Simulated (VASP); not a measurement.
# Hg in VASP: a series of runs

Runs on Hg. Level: PBE. Tasks: single point.

Everything below comes from runs of VASP 6.6.1. Logs are shortened: lines on timing, memory, paths and dates and some standing lists are left out, and cuts for length are marked.

## (1) The cell of the first run

The typed cell holds 1 atom: a = 2.953 Å, b = 2.934 Å, c = 2.935 Å, α = 71.26°, β = 70.57°, γ = 70.55°.

## (2) Single point, PBE (the cell strained at random)

INCAR reads:

```
SYSTEM = Hg
PREC     = Accurate       ! precision mode
ENCUT    = 550            ! plane-wave cutoff, eV
EDIFF    = 1E-6           ! SCF threshold, eV
ISMEAR   = 0              ! smearing method
SIGMA    = 0.1            ! smearing width, eV
LREAL    = .FALSE.        ! projectors in reciprocal space
LASPH    = .TRUE.         ! aspherical terms in the spheres
NELM     = 120            ! most SCF steps
ALGO     = Normal         ! electronic algorithm
ISIF     = 2              ! what is computed and relaxed
LWAVE    = .FALSE.        ! write WAVECAR
LCHARG   = .FALSE.        ! write CHGCAR
GGA      = PE             ! functional
NBANDS   = 16             ! bands
GGA_COMPAT= .FALSE.
```

KPOINTS reads:

```
regular mesh
0
G
  14 14 14
  0 0 0
```

POSCAR reads:

```
Hg
1.0
    1.7081119513      0.9864177343      2.1974698224
   -1.6916849434      0.9966593370      2.1801698179
    0.0170829921     -1.9648476311      2.1806694797
Hg
1
Direct
    0.0000000000      0.0000000000      0.0000000000
```

Potentials or basis: VASP PAW PBE potentials, release 64 (Hg_sv_GW).

Started as:

```bash
cat potpaw_PBE.64/Hg_sv_GW/POTCAR > POTCAR
mpirun -np 1 vasp_std > vasp.out
```

OUTCAR:

```text
SYSTEM = Hg
   PREC = Accurate
   ENCUT = 550
   EDIFF = 1E-6
   ISMEAR = 0
   LREAL = .FALSE.
   LASPH = .TRUE.
   NELM = 120
   ISIF = 2
   GGA = PE

 ion  position               nearest neighbor table
   1  0.000  0.000  0.000-

  Warning from LATTYP: Got some problem with cell dimensions!
  Tried to take original basis but could not verify dimensions!
  LATTYP: Found a triclinic cell.
 ALAT       =     2.9339850403
 B/A-ratio  =     1.1653516798
 C/A-ratio  =     1.0064423245
 COS(alpha) =     0.0001404545
 COS(beta)  =     0.3329275110
 COS(gamma) =     0.5822786372

  Lattice vectors:

 A1 = (   1.6916849434,  -0.9966593370,  -2.1801698179)
 A2 = (   1.7087679355,  -2.9615069681,   0.0004996618)
 A3 = (  -1.7081119513,  -0.9864177343,  -2.1974698224)

Analysis of symmetry for initial positions (statically):
=====================================================================
 Subroutine PRICEL returns:
 Original cell was already a primitive cell.

 Routine SETGRP: Setting up the symmetry group for a
 triclinic supercell.

 Subroutine GETGRP returns: Found  2 space group operations
 (whereof  2 operations were pure point group operations)
 out of a pool of  2 trial point group operations.

The static configuration has the point symmetry S_2 .

Analysis of symmetry for dynamics (positions and initial velocities):
=====================================================================
 Subroutine PRICEL returns:
 Original cell was already a primitive cell.

 Routine SETGRP: Setting up the symmetry group for a
 triclinic supercell.

 Subroutine GETGRP returns: Found  2 space group operations
 (whereof  2 operations were pure point group operations)
 out of a pool of  2 trial point group operations.

The dynamic configuration has the point symmetry S_2 .

 Subroutine INISYM returns: Found  2 space group operations
 (whereof  2 operations are pure point group operations),
 and found     1 'primitive' translations

----------------------------------------------------------------------------------------

                                     Primitive cell

  volume of cell :      21.9718

  direct lattice vectors                    reciprocal lattice vectors
     1.708111951  0.986417734  2.197469822     0.293880247  0.169592154  0.150505334
    -1.691684943  0.996659337  2.180169818    -0.294410851  0.167818915  0.153516165
     0.017082992 -1.964847631  2.180669480    -0.001800972 -0.338679190  0.153428920

[... 79 lines left out ...]
   ENCUT  =  550.0 eV  40.42 Ry    6.36 a.u.   5.65  5.61  5.61*2*pi/ulx,y,z
   NELM   =    120;   NELMIN=  2; NELMDL= -5     # of ELM steps
   EDIFF  = 0.1E-05   stopping-criterion for ELM
   LREAL  =      F    real-space projection
   EDIFFG = 0.1E-04   stopping-criterion for IOM
   NSW    =      0    number of steps for IOM
   IBRION =     -1    ionic relax: 0-MD 1-quasi-New 2-CG
   NFREE  =      0    steps in history (QN), initial steepest desc. (CG)
   ISIF   =      2    stress and relaxation
   ISYM   =      2    0-nonsym 1-usesym 2-fastsym
   POTIM  = 0.5000    time-step for ionic-motion
   TEBEG  =    0.0;   TEEND  =   0.0 temperature during run
   PSTRESS=    0.0 pullay stress
   NELECT =      20.0000    total number of electrons
   NUPDOWN=      -1.0000    fix difference up-down
   EMIN   =  10.00;   EMAX   =-10.00  energy-range for DOS
   EFERMI =   0.00;   METHOD = LEGACY
   ISMEAR =     0;   SIGMA  =   0.10  broadening in eV -4-tet -1-fermi 0-gaus
   EFERMI_NEDOS =   21; number of points for ismear=-14 and -15
   IALGO  =     38    algorithm
   IMIX   =      4    mixing-type and parameters
     AMIX     =   0.40;   BMIX     =  1.00
     AMIX_MAG =   1.60;   BMIX_MAG =  1.00
  volume/ion in A,a.u.               =      21.97       148.27
  Fermi-wavevector in a.u.,A,eV,Ry     =   1.586583  2.998207 34.249202  2.517245
  Thomas-Fermi vector in A             =   2.685872
   LORBIT       =      0    0 simple, 1 ext, 2 COOP (PROOUT), +10 PAW based schemes
   GGA     = PE    functional components
   LHFCALC =     F    Hartree Fock is set to
   AEXX    =    0.0000 exact exchange contribution
   IVDW    =     0    specifies the selected vdW correction
   LEPSILON=     F    determine dielectric tensor
   LRPA    =     F    only Hartree local field effects (RPA)
 non-spin polarized calculation
 Gauss-broadening in eV      SIGMA  =   0.10
  energy-cutoff  :      550.00
  volume of cell :       21.97
 maximum number of plane-waves:       661
   NGX = 11   NGY = 11   NGZ = 11

 number of electron      19.9999997 magnetization

 Free energy of the ion-electron system (eV)
  ---------------------------------------------------
  ext. energy  EPLUGINS =         0.00000000
  ---------------------------------------------------
  free energy    TOTEN  =        -0.03692362 eV

  energy without entropy =       -0.03548727  energy(sigma->0) =       -0.03620544

 E-fermi :   6.9667     XC(G=0): -11.7262

 val. band max:        6.9651231761   @ k =  -0.1429   0.5000   0.3571
 cond. band min:       6.9904128614   @ k =  -0.0714   0.2143   0.5000
 fundamental gap:      0.0252896853
 Fermi energy:         6.9666555079

 k-point     1 :       0.0000    0.0000    0.0000
  band No.  band energies     occupation
      1    -108.3185      2.00000
      2     -56.6301      2.00000
      3     -56.6248      2.00000
      4     -56.6247      2.00000
      5      -2.8855      2.00000
      6      -1.1770      2.00000
[... 433 lines left out ...]
      3     -56.6282      2.00000
      4     -56.6250      2.00000
      5      -2.4069      2.00000
      6      -1.1148      2.00000
[... 8 lines left out ...]
     15      25.5640      0.00000
     16      26.7773      0.00000

 [... further k-points ...]

------------------------ aborting loop because EDIFF is reached ----------------------------------------

  FORCE on cell =-STRESS in cart. coord.  units (eV):
  Direction    XX          YY          ZZ          XY          YZ          ZX
  --------------------------------------------------------------------------------------
  -------------------------------------------------------------------------------------
  Total        1.2287653      1.2455643      1.5448347     -0.0157092     -0.0164504     -0.0316669
  in kB       89.6011031     90.8260750    112.6487597     -1.1455111     -1.1995584     -2.3091361
  external PRESSURE =      97.6919793 kB  Pullay stress =       0.0000000 kB

 VOLUME and BASIS-vectors are now :
 -----------------------------------------------------------------------------
  energy-cutoff  :      550.00
  volume of cell :       21.97
      direct lattice vectors                 reciprocal lattice vectors
     1.708111951  0.986417734  2.197469822     0.293880247  0.169592154  0.150505334
    -1.691684943  0.996659337  2.180169818    -0.294410851  0.167818915  0.153516165
     0.017082992 -1.964847631  2.180669480    -0.001800972 -0.338679190  0.153428920

 POSITION                                       TOTAL-FORCE (eV/Angst)
 -----------------------------------------------------------------------------------
      0.00000      0.00000      0.00000        -0.000000      0.000000      0.000000
 -----------------------------------------------------------------------------------
    total drift:                                0.000000     -0.000000      0.000000

  FREE ENERGIE OF THE ION-ELECTRON SYSTEM (eV)
  ---------------------------------------------------
  free  energy   TOTEN  =        -0.0369236157 eV

  energy  without entropy=       -0.0354872670  energy(sigma->0) =       -0.03620544
```

Run time: 2 min. Hardware: 1 thread of Intel Xeon 6975P-C (Granite Rapids), shared host; peak memory 0.68 GiB.

What came out:

* Free energy: -0.0369 eV
* Pressure: 9.8 GPa
* Band gap on the k mesh: zero (bands 10 and 11 overlap by 3.73 eV)

Caveat: the cell differs from its parent crystal (the cell strained at random); the cell stands under pressure; spin-orbit coupling is left out, which moves the levels of the heavy elements.

## (3) Single point, PBE (strained)

INCAR is that of step 2.

KPOINTS reads:

```
Automatic mesh
0
G
  14 14 14
  0 0 0
```

POSCAR reads:

```
Hg
1.0
    1.6863006438      0.8576276545      2.2248095309
   -1.6863006438      0.8576276545      2.2248095309
    0.0000000000     -1.9833353089      2.3446674783
Hg
1
Direct
    0.0000000000      0.0000000000      0.0000000000
```

Potentials or basis: VASP PAW PBE potentials, release 64 (Hg_sv_GW).

Started as:

```bash
cat potpaw_PBE.64/Hg_sv_GW/POTCAR > POTCAR
mpirun -np 1 vasp_std > vasp.out
```

It took 75 s on 1 thread of Intel Xeon 6975P-C (Granite Rapids), shared host; peak memory 0.43 GiB.

Results (log left out):

* Free energy: -0.0221 eV
* Pressure: 10.1 GPa
* Band gap on the k mesh: zero (bands 10 and 11 overlap by 3.70 eV)

Stress tensor (GPa, compression positive):
```
 9.87  0.00  0.00
 0.00  9.12  0.93
 0.00  0.93 11.39
```

Levels at points of the mesh, in eV from the Fermi level:
```
           k point  band 7  band 8  band 9  band 10  band 11  band 12  band 13  band 14
(0.00, 0.00, 0.00)   -7.81   -6.75   -6.61    -6.35    11.97    13.18    13.65    18.23
(0.50, 0.00, 0.00)   -6.83   -6.43   -5.97    -2.26    -1.76    11.35    14.05    15.37
(0.50, 0.50, 0.00)   -6.32   -5.99   -5.47     0.26     1.97     4.83     8.22    10.61
(0.00, 0.00, 0.50)   -6.65   -6.25   -5.96    -2.42    -2.32    11.86    12.49    17.53
(0.50, 0.00, 0.50)   -6.25   -5.98   -5.63    -0.76     0.57     5.46     9.93    11.23
(0.50, 0.50, 0.50)   -7.52   -5.89   -5.55    -0.83     0.92     9.68    10.32    11.78
```

Caveat: the cell differs from its parent crystal (strained); the cell stands under pressure; spin-orbit coupling is left out, which moves the levels of the heavy elements.

## (4) Single point, PBE (strained)

INCAR reads:

```
PREC     = Accurate       # precision mode
ENCUT    = 550            # plane-wave cutoff, eV
EDIFF    = 1E-6           # SCF threshold, eV
ISMEAR   = 0              # smearing method
SIGMA    = 0.1            # smearing width, eV
LREAL    = F              # projectors in reciprocal space
LASPH    = T              # aspherical terms in the spheres
NELM     = 120            # most SCF steps
ALGO     = Normal         # electronic algorithm
ISIF     = 2              # what is computed and relaxed
LWAVE    = F              # write WAVECAR
LCHARG   = T              # write CHGCAR
GGA      = PE             # functional
LELF     = T              # ELF
LVHAR    = T            
NBANDS   = 16             # bands
GGA_COMPAT= F
```

KPOINTS reads:

```
Automatic mesh
0
Gamma
  14 14 14
```

POSCAR reads:

```
Hg
1.0
    1.7208949098      0.9935651552      2.2092147271
   -1.7168581949      1.0614849731      2.1757219183
    0.0608386451     -2.0175859482      2.1757181746
Hg
1
Direct
    0.0000000000      0.0000000000      0.0000000000
```

Started as:

```bash
cat potpaw_PBE.64/Hg_sv_GW/POTCAR > POTCAR
mpirun -np 1 vasp_std > vasp.out
```

It took 64 s on 1 thread of Intel Xeon 6975P-C (Granite Rapids), shared host; peak memory 0.44 GiB.

It converged, with:

| Property | Result |
| --- | --- |
| Free energy | -0.0835 eV |
| Pressure | 7.0 GPa |
| Band gap on the k mesh | zero (bands 10 and 11 overlap by 3.82 eV) |

Stress tensor (GPa, compression positive):
```
 6.29 -0.13 -0.02
-0.13  6.44 -0.01
-0.02 -0.01  8.20
```

Levels at points of the mesh, in eV from the Fermi level:
| k point | band 8 | band 9 | band 10 | band 11 | band 12 | band 13 |
| --- | --- | --- | --- | --- | --- | --- |
| (0.00, 0.00, 0.00) | -6.49 | -6.40 | -6.27 | 11.57 | 12.10 | 12.62 |
| (0.50, 0.00, 0.00) | -6.42 | -6.02 | -2.13 | -2.12 | 11.61 | 11.96 |
| (0.00, 0.50, 0.00) | -6.51 | -6.07 | -2.29 | -2.21 | 12.11 | 13.05 |
| (0.50, 0.50, 0.00) | -6.12 | -5.52 | -0.37 | 0.70 | 4.72 | 10.24 |
| (0.00, 0.50, 0.50) | -6.09 | -5.48 | 0.11 | 1.20 | 3.86 | 9.47 |
| (0.50, 0.50, 0.50) | -5.61 | -5.57 | -0.07 | 1.68 | 8.57 | 9.20 |

Caveat: the cell differs from its parent crystal (strained); the cell stands under pressure; spin-orbit coupling is left out, which moves the levels of the heavy elements.

## (5) Overview

| cell | gap on the mesh (eV) | pressure (GPa) |
| --- | --- | --- |
| a = 2.953, b = 2.934, c = 2.935 Å, angles 71.3, 70.6, 70.6°, 1 atom | none | 9.8 |
| a = 2.920, b = 2.920, c = 3.071 Å, angles 66.9, 66.9, 70.5°, 1 atom | none | 10.1 |
| a = 2.971, b = 2.968, c = 2.968 Å, angles 73.6, 70.8, 70.8°, 1 atom | none | 7.0 |

Alike in all rows: task single point; level PBE; potentials or basis VASP PAW PBE potentials, release 64 (Hg_sv_GW); no spin polarisation; k mesh 14 × 14 × 14; cutoff (eV) 550; smearing gaussian 0.1 eV.

Caveats: the cell stands under pressure; spin-orbit coupling is left out, which moves the levels of the heavy elements.

Total energies depend on the potentials used, so only differences within one code and one set of settings carry meaning.

The gap in the log of VASP goes by the Fermi energy; the results here count the filled bands.